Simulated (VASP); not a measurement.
# AcS2 (Fm-3m) in VASP: further runs, part 2 of 2

VASP 6.6.1. The steps go on from the part before.

## (3) Single point, PBEsol (28.40 Å³/atom)

This run uses another cell than the first one, of 28.40 Å³/atom.

INCAR reads:

```
SYSTEM = AcS2
ALGO = Normal
EDIFF = 1E-6
ENCUT = 500
GGA = PS
GGA_COMPAT = .False.
ISIF = 2
ISMEAR = 0
LASPH = .True.
LCHARG = .True.
LELF = .True.
LMAXMIX = 6
LREAL = .False.
LVHAR = .True.
LWAVE = .False.
NBANDS = 18
NELM = 200
PREC = Accurate
SIGMA = 0.05
```

KPOINTS reads:

```
k-points
0
Gamma
  8 8 8
  0 0 0
```

POSCAR reads:

```
AcS2
1.0
    0.0000000000      3.4923109178      3.4923109178
    3.4923109178      0.0000000000      3.4923109178
    3.4923109178      3.4923109178      0.0000000000
Ac S
1 2
Direct
    0.0000000000      0.0000000000      0.0000000000
    0.2500000000      0.2500000000      0.2500000000
    0.7500000000      0.7500000000      0.7500000000
```

Potentials or basis: VASP PAW PBE potentials, release 64 (Ac, S).

The run is started by

```console
$ cat potpaw_PBE.64/Ac/POTCAR potpaw_PBE.64/S/POTCAR > POTCAR
$ mpirun -np 1 vasp_std > vasp.out
```

OUTCAR:

```text
SYSTEM = AcS2
   EDIFF = 1E-6
   ENCUT = 500
   GGA = PS
   ISIF = 2
   ISMEAR = 0
   LASPH = .True.
   LREAL = .False.
   NELM = 200
   PREC = Accurate

 ion  position               nearest neighbor table
   1  0.000  0.000  0.000-   3 3.02   3 3.02   3 3.02   2 3.02   3 3.02   2 3.02   2 3.02   2 3.02

   2  0.250  0.250  0.250-   1 3.02   1 3.02   1 3.02   1 3.02
   3  0.750  0.750  0.750-   1 3.02   1 3.02   1 3.02   1 3.02

  LATTYP: Found a face centered cubic cell.
 ALAT       =     6.9846218356

  Lattice vectors:

 A1 = (   0.0000000000,   3.4923109178,   3.4923109178)
 A2 = (   3.4923109178,   0.0000000000,   3.4923109178)
 A3 = (   3.4923109178,   3.4923109178,   0.0000000000)

Analysis of symmetry for initial positions (statically):
=====================================================================
 Subroutine PRICEL returns:
 Original cell was already a primitive cell.

 Routine SETGRP: Setting up the symmetry group for a
 face centered cubic supercell.

 Subroutine GETGRP returns: Found 48 space group operations
 (whereof 48 operations were pure point group operations)
 out of a pool of 48 trial point group operations.

The static configuration has the point symmetry O_h .

Analysis of symmetry for dynamics (positions and initial velocities):
=====================================================================
 Subroutine PRICEL returns:
 Original cell was already a primitive cell.

 Routine SETGRP: Setting up the symmetry group for a
 face centered cubic supercell.

 Subroutine GETGRP returns: Found 48 space group operations
 (whereof 48 operations were pure point group operations)
 out of a pool of 48 trial point group operations.

The dynamic configuration has the point symmetry O_h .

 Subroutine INISYM returns: Found 48 space group operations
 (whereof 48 operations are pure point group operations),
 and found     1 'primitive' translations

----------------------------------------------------------------------------------------

                                     Primitive cell

  volume of cell :      85.1861

  direct lattice vectors                    reciprocal lattice vectors
     0.000000000  3.492310918  3.492310918    -0.143171674  0.143171674  0.143171674
     3.492310918  0.000000000  3.492310918     0.143171674 -0.143171674  0.143171674
     3.492310918  3.492310918  0.000000000     0.143171674  0.143171674 -0.143171674

  length of vectors
     4.938873464  4.938873464  4.938873464     0.247980613  0.247980613  0.247980613

  position of ions in fractional coordinates (direct lattice)
     0.000000000  0.000000000  0.000000000
     0.250000000  0.250000000  0.250000000
     0.750000000  0.750000000  0.750000000

  ion indices of the primitive-cell ions
   primitive index   ion index
                 1           1
                 2           2
                 3           3

----------------------------------------------------------------------------------------

 KPOINTS: k-points

Automatic generation of k-mesh.
 Grid dimensions read from file:
 generate k-points for:    8    8    8

 Generating k-lattice:

  Cartesian coordinates                     Fractional coordinates (reciprocal lattice)
    -0.017896459  0.017896459  0.017896459     0.125000000  0.000000000  0.000000000
     0.017896459 -0.017896459  0.017896459     0.000000000  0.125000000  0.000000000
     0.017896459  0.017896459 -0.017896459     0.000000000  0.000000000  0.125000000

  Length of vectors
     0.030997577  0.030997577  0.030997577

  Shift w.r.t. Gamma in fractional coordinates (k-lattice)
     0.000000000  0.000000000  0.000000000

 Subroutine IBZKPT returns following result:
 ===========================================

 Found     29 irreducible k-points:

 Following reciprocal coordinates:
            Coordinates               Weight
  0.000000  0.000000  0.000000      1.000000
  0.125000  0.000000  0.000000      8.000000
  0.250000  0.000000  0.000000      8.000000
  0.375000  0.000000  0.000000      8.000000
  0.500000  0.000000  0.000000      4.000000
  0.125000  0.125000  0.000000      6.000000
[... 16 lines left out ...]
  0.500000  0.250000  0.125000     48.000000
 -0.375000  0.250000  0.125000     24.000000
 [... further k-points ...]
   k-points           NKPTS =     29   k-points in BZ     NKDIM =     29   number of bands    NBANDS=     18
   number of dos      NEDOS =    301   number of ions     NIONS =      3
   total plane-waves  NPLWV =  46656
   dimension x,y,z NGX =    36 NGY =   36 NGZ =   36
   dimension x,y,z NGXF=    72 NGYF=   72 NGZF=   72
   ions per type =               1   2
   NGX,Y,Z   is equivalent  to a cutoff of  12.12, 12.12, 12.12 a.u.
   NGXF,Y,Z  is equivalent  to a cutoff of  24.24, 24.24, 24.24 a.u.
 SYSTEM =  AcS2
   PREC   = accura    normal or accurate (medium, high low for compatibility)
   ISTART =      0    job   : 0-new  1-cont  2-samecut
   ICHARG =      2    charge: 1-file 2-atom 10-const
   ISPIN  =      1    spin polarized calculation?
   LNONCOLLINEAR =      F non collinear calculations
   LSORBIT =      F    spin-orbit coupling
   LASPH  =      T    aspherical Exc in radial PAW
   ENCUT  =  500.0 eV  36.75 Ry    6.06 a.u.   9.00  9.00  9.00*2*pi/ulx,y,z
   NELM   =    200;   NELMIN=  2; NELMDL= -5     # of ELM steps
   EDIFF  = 0.1E-05   stopping-criterion for ELM
   LREAL  =      F    real-space projection
   EDIFFG = 0.1E-04   stopping-criterion for IOM
   NSW    =      0    number of steps for IOM
   IBRION =     -1    ionic relax: 0-MD 1-quasi-New 2-CG
   NFREE  =      0    steps in history (QN), initial steepest desc. (CG)
   ISIF   =      2    stress and relaxation
   ISYM   =      2    0-nonsym 1-usesym 2-fastsym
   POTIM  = 0.5000    time-step for ionic-motion
   TEBEG  =    0.0;   TEEND  =   0.0 temperature during run
   PSTRESS=    0.0 pullay stress
   NELECT =      23.0000    total number of electrons
   NUPDOWN=      -1.0000    fix difference up-down
   EMIN   =  10.00;   EMAX   =-10.00  energy-range for DOS
[... 5 lines left out ...]
     AMIX     =   0.40;   BMIX     =  1.00
     AMIX_MAG =   1.60;   BMIX_MAG =  1.00
  volume/ion in A,a.u.               =      28.40       191.62
  Fermi-wavevector in a.u.,A,eV,Ry     =   1.058103  1.999524 15.232832  1.119582
  Thomas-Fermi vector in A             =   2.193400
   LORBIT       =      0    0 simple, 1 ext, 2 COOP (PROOUT), +10 PAW based schemes
   GGA     = PS    functional components
   LHFCALC =     F    Hartree Fock is set to
   AEXX    =    0.0000 exact exchange contribution
   IVDW    =     0    specifies the selected vdW correction
   LEPSILON=     F    determine dielectric tensor
   LRPA    =     F    only Hartree local field effects (RPA)
 non-spin polarized calculation
 Gauss-broadening in eV      SIGMA  =   0.05
  energy-cutoff  :      500.00
  volume of cell :       85.19
 maximum number of plane-waves:      2200
   NGX = 17   NGY = 17   NGZ = 17

 number of electron      22.9999995 magnetization

 Free energy of the ion-electron system (eV)
  ---------------------------------------------------
  ext. energy  EPLUGINS =         0.00000000
  ---------------------------------------------------
  free energy    TOTEN  =       -17.87484268 eV

  energy without entropy =      -17.86431158  energy(sigma->0) =      -17.86957713

 E-fermi :   3.5776     XC(G=0):  -9.3890

 val. band max:        3.5761635256   @ k =  -0.3750   0.3750   0.1250
 cond. band min:       3.5865636002   @ k =  -0.3750   0.2500   0.0000
 fundamental gap:      0.0104000746
 Fermi energy:         3.5775765968

 k-point     1 :       0.0000    0.0000    0.0000
  band No.  band energies     occupation
      1     -29.7747      2.00000
      2      -9.5755      2.00000
      3      -9.5755      2.00000
      4      -9.5755      2.00000
      5      -8.0989      2.00000
      6      -6.6466      2.00000
[... 10 lines left out ...]
     17      10.9212      0.00000
     18      11.0039      0.00000
[... 463 lines left out ...]
 k-point    24 :      -0.3750    0.2500    0.1250
  band No.  band energies     occupation
      1     -29.7649      2.00000
      2     -10.3183      2.00000
      3      -9.9527      2.00000
      4      -9.6692      2.00000
      5      -7.0208      2.00000
      6      -6.4236      2.00000
[... 10 lines left out ...]
     17      10.1375      0.00000
     18      10.2091      0.00000

 [... further k-points ...]

------------------------ aborting loop because EDIFF is reached ----------------------------------------

  FORCE on cell =-STRESS in cart. coord.  units (eV):
  Direction    XX          YY          ZZ          XY          YZ          ZX
  --------------------------------------------------------------------------------------
  -------------------------------------------------------------------------------------
  Total       -0.5818772     -0.5818772     -0.5818772      0.0000000      0.0000000      0.0000000
  in kB      -10.9439286    -10.9439286    -10.9439286      0.0000000      0.0000000      0.0000000
  external PRESSURE =     -10.9439286 kB  Pullay stress =       0.0000000 kB

 VOLUME and BASIS-vectors are now :
 -----------------------------------------------------------------------------
  energy-cutoff  :      500.00
  volume of cell :       85.19
      direct lattice vectors                 reciprocal lattice vectors
     0.000000000  3.492310918  3.492310918    -0.143171674  0.143171674  0.143171674
     3.492310918  0.000000000  3.492310918     0.143171674 -0.143171674  0.143171674
     3.492310918  3.492310918  0.000000000     0.143171674  0.143171674 -0.143171674

 POSITION                                       TOTAL-FORCE (eV/Angst)
 -----------------------------------------------------------------------------------
      0.00000      0.00000      0.00000        -0.000000     -0.000000     -0.000000
      1.74616      1.74616      1.74616        -0.000000     -0.000000     -0.000000
      5.23847      5.23847      5.23847         0.000000      0.000000      0.000000
 -----------------------------------------------------------------------------------
    total drift:                                0.000000      0.000000      0.000000

  FREE ENERGIE OF THE ION-ELECTRON SYSTEM (eV)
  ---------------------------------------------------
  free  energy   TOTEN  =       -17.8748426817 eV

  energy  without entropy=      -17.8643115772  energy(sigma->0) =      -17.86957713
```

Run time: 79 s. Hardware: 1 thread of Intel Xeon 8259CL, shared host; peak memory 0.23 GiB.

Results:

```yaml
Free_energy: -17.8748 eV
Pressure: -1.1 GPa
Band_gap_on_the_k_mesh: zero (an odd number of electrons rules out a gap without spin polarisation)
```

Levels at points of the mesh, in eV from the Fermi level:
```
           k point  band 9  band 10  band 11  band 12  band 13  band 14
(0.00, 0.00, 0.00)   -2.85     0.05     0.05     0.05     3.58     3.58
(0.50, 0.00, 0.00)   -1.53    -1.16    -0.69    -0.69     4.44     4.44
(0.50, 0.50, 0.00)   -1.55    -0.33    -0.33     0.30     3.35     5.51
```

Caveat: the PAW data sets were made with another functional, which shifts forces and pressure a little; spin-orbit coupling is left out, which moves the levels of the heavy elements; an odd number of electrons without spin polarisation forces a metal; a magnetic or distorted state may lie lower.

## (4) Single point, PBEsol (28.95 Å³/atom)

This run uses another cell than the first one, of 28.95 Å³/atom.

INCAR reads:

```
PREC     = Accurate       # precision mode
ENCUT    = 500            # plane-wave cutoff, eV
EDIFF    = 1E-6           # SCF threshold, eV
ISMEAR   = 0              # smearing method
SIGMA    = 0.05           # smearing width, eV
LREAL    = False          # projectors in reciprocal space
LASPH    = True           # aspherical terms in the spheres
NELM     = 200            # most SCF steps
ALGO     = Normal         # electronic algorithm
ISIF     = 2              # what is computed and relaxed
LWAVE    = False          # write WAVECAR
LCHARG   = False          # write CHGCAR
GGA      = PS             # functional
NBANDS   = 18             # bands
GGA_COMPAT= False        
LMAXMIX  = 6              # l up to which the mixer works
```

KPOINTS reads:

```
regular mesh
0
Gamma
  8 8 8
```

POSCAR reads:

```
AcS2
1.0
    0.0000000000      3.5149888969      3.5149888969
    3.5149888969      0.0000000000      3.5149888969
    3.5149888969      3.5149888969      0.0000000000
Ac S
1 2
Direct
    0.0000000000      0.0000000000      0.0000000000
    0.2500000000      0.2500000000      0.2500000000
    0.7500000000      0.7500000000      0.7500000000
```

Potentials or basis: VASP PAW PBE potentials, release 64 (Ac, S).

The run is started by

```console
$ cat potpaw_PBE.64/Ac/POTCAR potpaw_PBE.64/S/POTCAR > POTCAR
$ mpirun -np 1 vasp_std > vasp.out
```

OUTCAR:

```text
PREC = Accurate
   ENCUT = 500
   EDIFF = 1E-6
   ISMEAR = 0
   LREAL = False
   LASPH = True
   NELM = 200
   ISIF = 2
   GGA = PS

 ion  position               nearest neighbor table
   1  0.000  0.000  0.000-   3 3.04   3 3.04   3 3.04   2 3.04   2 3.04   2 3.04   3 3.04   2 3.04

   2  0.250  0.250  0.250-   1 3.04   1 3.04   1 3.04   1 3.04
   3  0.750  0.750  0.750-   1 3.04   1 3.04   1 3.04   1 3.04

  LATTYP: Found a face centered cubic cell.
 ALAT       =     7.0299777938

  Lattice vectors:
[... 695 lines left out ...]

  FORCE on cell =-STRESS in cart. coord.  units (eV):
  Direction    XX          YY          ZZ          XY          YZ          ZX
  --------------------------------------------------------------------------------------
  -------------------------------------------------------------------------------------
  Total       -1.1462406     -1.1462406     -1.1462406     -0.0000000      0.0000000      0.0000000
  in kB      -21.1438701    -21.1438701    -21.1438701     -0.0000000      0.0000000      0.0000000
  external PRESSURE =     -21.1438701 kB  Pullay stress =       0.0000000 kB

 VOLUME and BASIS-vectors are now :
 -----------------------------------------------------------------------------
  energy-cutoff  :      500.00
  volume of cell :       86.86
      direct lattice vectors                 reciprocal lattice vectors
     0.000000000  3.514988897  3.514988897    -0.142247960  0.142247960  0.142247960
     3.514988897  0.000000000  3.514988897     0.142247960 -0.142247960  0.142247960
     3.514988897  3.514988897  0.000000000     0.142247960  0.142247960 -0.142247960

 POSITION                                       TOTAL-FORCE (eV/Angst)
 -----------------------------------------------------------------------------------
      0.00000      0.00000      0.00000         0.000000     -0.000000      0.000000
      1.75749      1.75749      1.75749        -0.000000     -0.000000     -0.000000
      5.27248      5.27248      5.27248         0.000000      0.000000      0.000000
 -----------------------------------------------------------------------------------
    total drift:                                0.000000      0.000000      0.000000

  FREE ENERGIE OF THE ION-ELECTRON SYSTEM (eV)
  ---------------------------------------------------
  free  energy   TOTEN  =       -17.8583937988 eV

  energy  without entropy=      -17.8476706994  energy(sigma->0) =      -17.85303225
```

It took 80 s on 1 thread of Intel Xeon 8259CL, shared host; peak memory 0.23 GiB.

What came out:

| Quantity | Value |
| --- | --- |
| Free energy | -17.8584 eV |
| Pressure | -2.1 GPa |
| Band gap on the k mesh | zero (an odd number of electrons rules out a gap without spin polarisation) |

Levels at points of the mesh, in eV from the Fermi level:
```csv
k point,band 9,band 10,band 11,band 12,band 13,band 14
"(0.00, 0.00, 0.00)",-2.77,0.05,0.05,0.05,3.59,3.59
"(0.50, 0.00, 0.00)",-1.51,-1.14,-0.68,-0.68,4.42,4.42
"(0.50, 0.50, 0.00)",-1.53,-0.32,-0.32,0.31,3.35,5.51
```

Caveat: the PAW data sets were made with another functional, which shifts forces and pressure a little; spin-orbit coupling is left out, which moves the levels of the heavy elements; an odd number of electrons without spin polarisation forces a metal; a magnetic or distorted state may lie lower.

## (5) Summary

```csv
cell,gap on the mesh (eV),pressure (GPa)
"a = 4.906 Å, angles 60.0°, 3 atoms",none,0.0
"a = 4.939 Å, angles 60.0°, 3 atoms",none,-1.1
"a = 4.971 Å, angles 60.0°, 3 atoms",none,-2.1
```

Alike in all rows: task single point; level PBEsol; potentials or basis VASP PAW PBE potentials, release 64 (Ac, S); no spin polarisation; k mesh 8 × 8 × 8; cutoff (eV) 500; smearing gaussian 0.05 eV.

Caveats: the PAW data sets were made with another functional, which shifts forces and pressure a little; spin-orbit coupling is left out, which moves the levels of the heavy elements; an odd number of electrons without spin polarisation forces a metal; a magnetic or distorted state may lie lower.

Total energies depend on the potentials used, so only differences within one code and one set of settings carry meaning.

The gap in the log of VASP goes by the Fermi energy; the results here count the filled bands.